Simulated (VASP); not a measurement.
# TePb (Fm-3m) in VASP: notebook, part 2 of 3

VASP 6.6.1. Earlier steps stand in the parts before.

**4. Elastic constants, PBE**

INCAR reads:

```
SYSTEM = TePb
ALGO = Normal
EDIFF = 1E-8
ENCUT = 600
GGA = PE
IBRION = 6
ISIF = 3
ISMEAR = 0
LASPH = .TRUE.
LCHARG = .TRUE.
LREAL = .FALSE.
LWAVE = .FALSE.
NELM = 100
NFREE = 2
NSW = 1
POTIM = 0.015
PREC = Accurate
SIGMA = 0.01
```

KPOINTS reads:

```
k-points
0
G
  6 6 6
  0 0 0
```

POSCAR reads:

```
TePb
1.0
    0.0000000000      3.2310000000      3.2310000000
    3.2310000000      0.0000000000      3.2310000000
    3.2310000000      3.2310000000      0.0000000000
Pb Te
1 1
Direct
    0.0000000000      0.0000000000      0.0000000000
    0.5000000000      0.5000000000      0.5000000000
```

Potentials or basis: VASP PAW PBE potentials, release 64 (Pb_d, Te).

Run with:

```bash
cat potpaw_PBE.64/Pb_d/POTCAR potpaw_PBE.64/Te/POTCAR > POTCAR
mpirun -np 1 vasp_std > vasp.out
```

OUTCAR:

```text
SYSTEM = TePb
   EDIFF = 1E-8
   ENCUT = 600
   GGA = PE
   IBRION = 6
   ISIF = 3
   ISMEAR = 0
   LASPH = .TRUE.
   LREAL = .FALSE.
   NELM = 100
   NFREE = 2
   NSW = 1
   POTIM = 0.015
   PREC = Accurate

 ion  position               nearest neighbor table
   1  0.000  0.000  0.000-   2 3.23   2 3.23   2 3.23   2 3.23   2 3.23   2 3.23
   2  0.500  0.500  0.500-   1 3.23   1 3.23   1 3.23   1 3.23   1 3.23   1 3.23

  LATTYP: Found a face centered cubic cell.
 ALAT       =     6.4620000000

  Lattice vectors:

 A1 = (   0.0000000000,   3.2310000000,   3.2310000000)
 A2 = (   3.2310000000,   0.0000000000,   3.2310000000)
 A3 = (   3.2310000000,   3.2310000000,   0.0000000000)

Analysis of symmetry for initial positions (statically):
=====================================================================
 Subroutine PRICEL returns:
 Original cell was already a primitive cell.

 Routine SETGRP: Setting up the symmetry group for a
 face centered cubic supercell.

 Subroutine GETGRP returns: Found 48 space group operations
[... 9 lines left out ...]

 Routine SETGRP: Setting up the symmetry group for a
 face centered cubic supercell.

 Subroutine GETGRP returns: Found 48 space group operations
[... 11 lines left out ...]
                                     Primitive cell

  volume of cell :      67.4592

  direct lattice vectors                    reciprocal lattice vectors
     0.000000000  3.231000000  3.231000000    -0.154750851  0.154750851  0.154750851
     3.231000000  0.000000000  3.231000000     0.154750851 -0.154750851  0.154750851
     3.231000000  3.231000000  0.000000000     0.154750851  0.154750851 -0.154750851

  length of vectors
     4.569324020  4.569324020  4.569324020     0.268036337  0.268036337  0.268036337

  position of ions in fractional coordinates (direct lattice)
     0.000000000  0.000000000  0.000000000
     0.500000000  0.500000000  0.500000000

  ion indices of the primitive-cell ions
   primitive index   ion index
                 1           1
                 2           2

----------------------------------------------------------------------------------------

 KPOINTS: k-points

Automatic generation of k-mesh.
 Grid dimensions read from file:
 generate k-points for:    6    6    6

 Generating k-lattice:

  Cartesian coordinates                     Fractional coordinates (reciprocal lattice)
    -0.025791809  0.025791809  0.025791809     0.166666667  0.000000000  0.000000000
     0.025791809 -0.025791809  0.025791809     0.000000000  0.166666667  0.000000000
     0.025791809  0.025791809 -0.025791809     0.000000000  0.000000000  0.166666667

  Length of vectors
     0.044672723  0.044672723  0.044672723

  Shift w.r.t. Gamma in fractional coordinates (k-lattice)
     0.000000000  0.000000000  0.000000000
[... 273 lines left out ...]

 number of electron      19.9999998 magnetization

 Free energy of the ion-electron system (eV)
  ---------------------------------------------------
  ext. energy  EPLUGINS =         0.00000000
  ---------------------------------------------------
  free energy    TOTEN  =        -7.50207531 eV

  energy without entropy =       -7.50207531  energy(sigma->0) =       -7.50207531

 E-fermi :   5.6967     XC(G=0):  -9.3006

 val. band max:        5.6250300373   @ k =   0.5000   0.0000   0.0000
 cond. band min:       6.3611735243   @ k =   0.5000   0.0000   0.0000
 fundamental gap:      0.7361434870
 Fermi energy:         5.6967228890

 k-point     1 :       0.0000    0.0000    0.0000
  band No.  band energies     occupation
      1     -11.0986      2.00000
      2     -11.0985      2.00000
      3     -11.0893      2.00000
      4     -11.0893      2.00000
      5     -11.0893      2.00000
      6      -6.3942      2.00000
      7       0.0296      2.00000
      8       4.2776      2.00000
      9       4.2782      2.00000
     10       4.2782      2.00000
     11       9.7010      0.00000
     12       9.7010      0.00000
     13       9.7027      0.00000
     14      11.4215      0.00000
[... 377 lines left out ...]
      1     -11.1354      2.00000
      2     -11.1024      2.00000
      3     -11.0848      2.00000
      4     -11.0747      2.00000
      5     -11.0695      2.00000
      6      -4.6638      2.00000
      7      -2.5378      2.00000
      8       1.7917      2.00000
      9       3.6914      2.00000
     10       3.9862      2.00000
     11       8.5594      0.00000
     12       8.6294      0.00000
     13      11.1216      0.00000
     14      11.7093      0.00000

 [... further k-points ...]

------------------------ aborting loop because EDIFF is reached ----------------------------------------

  FORCE on cell =-STRESS in cart. coord.  units (eV):
  Direction    XX          YY          ZZ          XY          YZ          ZX
  --------------------------------------------------------------------------------------
  -------------------------------------------------------------------------------------
  Total        0.8990099      0.8952450      0.8952450      0.0000000      0.0000000      0.0000000
  in kB       21.3517844     21.2623674     21.2623674      0.0000000      0.0000000      0.0000000
  external PRESSURE =      21.2921731 kB  Pullay stress =       0.0000000 kB
[... 17 lines left out ...]
  FREE ENERGIE OF THE ION-ELECTRON SYSTEM (eV)
  ---------------------------------------------------
  free  energy   TOTEN  =        -7.5020753106 eV

  energy  without entropy=       -7.5020753106  energy(sigma->0) =       -7.50207531

 INTERNAL STRAIN TENSORS FROM STRAINED CELLS
 ============================================

 INTERNAL STRAIN TENSOR FOR ION    1 for displacements in x,y,z  (eV/Angst):
          X           Y           Z          XY          YZ          ZX
  --------------------------------------------------------------------------------
  x     0.00000    -0.00000    -0.00000    -0.00000     0.00000     0.00000
  y     0.00000    -0.00000     0.00000    -0.00000    -0.00000    -0.00000
  z     0.00000     0.00000     0.00000     0.00000    -0.00000    -0.00000

 INTERNAL STRAIN TENSORS FROM DISPLACED ATOMS
 ============================================

 INTERNAL STRAIN TENSOR FOR ION    1 for displacements in x,y,z  (eV/Angst):
          X           Y           Z          XY          YZ          ZX
  --------------------------------------------------------------------------------
  x     0.00000     0.00000     0.00000     0.00000     0.00000     0.00000
  y     0.00000     0.00000     0.00000     0.00000     0.00000     0.00000
  z     0.00000     0.00000     0.00000     0.00000     0.00000     0.00000

 INTERNAL STRAIN TENSOR FOR ION    2 for displacements in x,y,z  (eV/Angst):
          X           Y           Z          XY          YZ          ZX
  --------------------------------------------------------------------------------
  x     0.00000     0.00000     0.00000     0.00000     0.00000     0.00000
  y     0.00000     0.00000     0.00000     0.00000     0.00000     0.00000
  z     0.00000     0.00000     0.00000     0.00000     0.00000     0.00000

 Eigenvectors and eigenvalues of the dynamical matrix
 ----------------------------------------------------

   1 f  =    1.208904 THz     7.595770 2PiTHz   40.324707 cm-1     4.999624 meV
             X         Y         Z           dx          dy          dz
      0.000000  0.000000  0.000000     0.000000    0.000000   -0.616383
      3.231000  3.231000  3.231000     0.000000    0.000000    0.787447
[... 21 lines left out ...]
   6 f/i=    0.001488 THz     0.009350 2PiTHz    0.049637 cm-1     0.006154 meV
             X         Y         Z           dx          dy          dz
      0.000000  0.000000  0.000000     0.000000   -0.390843   -0.683604
      3.231000  3.231000  3.231000     0.000000   -0.305937   -0.535099

--------------------------------------------------------------------------------------------------------

 ELASTIC MODULI CONTR FROM IONIC RELAXATION (kBar)
 Direction    XX          YY          ZZ          XY          YZ          ZX
 --------------------------------------------------------------------------------
 XX           0.0000      0.0000      0.0000      0.0000      0.0000      0.0000
 YY           0.0000      0.0000      0.0000      0.0000      0.0000      0.0000
 ZZ           0.0000      0.0000      0.0000      0.0000      0.0000      0.0000
 XY           0.0000      0.0000      0.0000      0.0000      0.0000      0.0000
 YZ           0.0000      0.0000      0.0000      0.0000      0.0000      0.0000
 ZX           0.0000      0.0000      0.0000      0.0000      0.0000      0.0000
 --------------------------------------------------------------------------------

 TOTAL ELASTIC MODULI (kBar)
 Direction    XX          YY          ZZ          XY          YZ          ZX
 --------------------------------------------------------------------------------
 XX        1285.3434     52.4021     52.4021     -0.0000     -0.0000     -0.0000
 YY          52.4021   1285.3434     52.4021     -0.0000     -0.0000     -0.0000
 ZZ          52.4021     52.4021   1285.3434     -0.0000      0.0000      0.0000
 XY          -0.0000     -0.0000     -0.0000    141.0799      0.0000     -0.0000
 YZ          -0.0000     -0.0000      0.0000      0.0000    141.0799      0.0000
 ZX          -0.0000     -0.0000      0.0000     -0.0000      0.0000    141.0799
 --------------------------------------------------------------------------------
```

OSZICAR:

```text
N       E                     dE             d eps       ncg     rms          rms(c)
DAV:   1     0.158645008723E+03    0.15865E+03   -0.10115E+04   448   0.155E+03
[... 209 lines left out ...]
DAV:   2    -0.750208518857E+01   -0.97568E-03   -0.10028E-02   984   0.612E-01    0.369E-02
DAV:   3    -0.750207371145E+01    0.11477E-04   -0.18053E-04  1018   0.978E-02    0.237E-02
DAV:   4    -0.750207462678E+01   -0.91534E-06   -0.39875E-05   950   0.401E-02    0.682E-03
DAV:   5    -0.750207525621E+01   -0.62943E-06   -0.61945E-06   882   0.131E-02    0.129E-02
DAV:   6    -0.750207531650E+01   -0.60289E-07   -0.42612E-07  1076   0.467E-03    0.944E-03
DAV:   7    -0.750207530880E+01    0.77068E-08   -0.15567E-07   920   0.222E-03    0.484E-03
DAV:   8    -0.750207531060E+01   -0.18067E-08   -0.22794E-08   884   0.957E-04
  17 F= -.75020753E+01 E0= -.75020753E+01  d E =-.497601E-26
```

stdout:

```text
POSCAR found type information on POSCAR PbTe
 POSCAR found :  2 types and       2 ions
 scaLAPACK will be used
 LDA part: xc-table for (Slater+PW92), standard interpolation
 POSCAR, INCAR and KPOINTS ok, starting setup
 FFT: planning ... GRIDC
 FFT: planning ... GRID_SOFT
 FFT: planning ... GRID
 WAVECAR not read
 entering main loop
 Found     2 degrees of freedom:
 Adding 6 more for cell shape distortion
 Finite differences POTIM= 0.01500 DOF=   8
 bond charge predicted
 Finite differences progress:
 bond charge predicted
 Finite differences progress:
 bond charge predicted
 Finite differences progress:
 bond charge predicted
 Finite differences progress:
 bond charge predicted
 Finite differences progress:
 bond charge predicted
 Finite differences progress:
 bond charge predicted
 Finite differences progress:
 bond charge predicted
 Finite differences progress:
 bond charge predicted
 Finite differences progress:
 bond charge predicted
 Finite differences progress:
 bond charge predicted
 Finite differences progress:
 bond charge predicted
 Finite differences progress:
 bond charge predicted
 Finite differences progress:
 bond charge predicted
 Finite differences progress:
 bond charge predicted
 Finite differences progress:
 bond charge predicted
 Finite differences progress:
```

It took 7.3 min on 1 thread of AMD EPYC 9R45 (Zen 5), shared host; peak memory 0.3 GiB.

What came out:

| Item | Value |
| --- | --- |
| Elastic constants C11, C12, C44 | 131, 7, 14 GPa |
| Voigt bulk modulus | 48 GPa |
| Highest phonon frequency at Γ, LO-TO splitting left out | 40 cm⁻¹ |

Phonon frequencies in cm⁻¹ (negative: imaginary):
```tsv
q point	frequencies
(0.000, 0.000, 0.000)	0 0 0 40 40 40
```

Elastic tensor in Voigt notation (GPa, in the Cartesian axes of the cell as first typed):
```
131   7   7   0   0   0
  7 131   7   0   0   0
  7   7 131   0   0   0
  0   0   0  14   0   0
  0   0   0   0  14   0
  0   0   0   0   0  14
```

Clamped-ion elastic tensor (GPa):
```
131   7   7   0   0   0
  7 131   7   0   0   0
  7   7 131   0   0   0
  0   0   0  14   0   0
  0   0   0   0  14   0
  0   0   0   0   0  14
```

Note on the elastic constants: the cell is under a pressure of 2.1 GPa, the mean of the first three numbers on OUTCAR's first "in kB" line. That line isn't among those quoted here. VASP's IBRION = 6 tables leave the pressure out of the nine constants of the upper-left block (C11, C12, …, C33). This is a convention, and it matters only for a stressed cell: the moduli and the test of stability need the slopes of stress against strain, which include it. So 2.1 GPa was added to those nine, and the others, such as C44, are unchanged. That makes C11 131 GPa in place of 129, and the Voigt bulk modulus 48 GPa in place of 46. The table in the OUTCAR excerpt is as VASP printed it.

Caveat: the cell is under stress, which shifts elastic constants; spin-orbit coupling is left out, which moves the levels of the heavy elements.

(Part 2 of 3 ends here.)
